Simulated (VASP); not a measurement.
W: single point with r2SCAN

W:

```
W
1.0
     0.00000    1.97845    2.03870
     1.97845    0.00000    2.03870
     1.97845    1.97845    0.00000
W
1
Direct
  0.00000 0.00000 0.00000
```

This cell differs from its parent crystal: strain -0.015 along x and y, +0.015 along z.

| Quantity | Value |
| --- | --- |
| Program | VASP 6.6.1 |
| Task | single point |
| Functional | r2SCAN |
| Potentials or basis | VASP PAW PBE potentials, release 64 (W_sv) |
| Cutoff | 550 eV |
| k mesh | 26 × 26 × 26 |
| Occupations | gaussian, width 0.15 eV |
| Spin | no spin polarisation |
| Dipole correction | no |
| Further INCAR settings | ALGO = Normal; EDIFF = 1e-06; NBANDS = 13 |

```json
{
  "Pressure": "6.0 GPa",
  "Band gap on the k mesh": "zero (bands 7 and 8 overlap by 3.86 eV)"
}
```

Stress tensor (GPa, compression positive):
```
 2.26  0.00  0.00
 0.00  2.26  0.00
 0.00  0.00 13.35
```

Levels at points of the mesh, in eV from the Fermi level:
| k point | band 4 | band 5 | band 6 | band 7 | band 8 | band 9 | band 10 | band 11 |
| --- | --- | --- | --- | --- | --- | --- | --- | --- |
| (0.00, 0.00, 0.00) | -38.48 | -9.67 | -0.98 | -0.49 | -0.49 | 2.50 | 3.19 | 13.37 |
| (0.50, 0.00, 0.00) | -38.63 | -6.10 | -1.09 | -0.57 | 0.51 | 5.31 | 5.54 | 11.23 |
| (0.50, 0.50, 0.00) | -38.92 | -6.00 | -4.98 | 2.72 | 5.54 | 6.14 | 6.14 | 12.87 |
| (0.50, 0.00, 0.50) | -38.97 | -5.95 | -5.02 | 3.36 | 5.42 | 5.91 | 6.39 | 12.10 |

It took 11 min on 1 thread of Oxide Virtual Turin-like Processor (shared host), peak memory 0.36 GiB.

Caveat: the cell differs from its parent crystal (strain -0.015 along x and y, +0.015 along z); the stress differs along the axes, from 2 to 13 GPa; the PAW data sets were made with another functional, which shifts forces and pressure a little; spin-orbit coupling is left out, which moves the levels of the heavy elements.
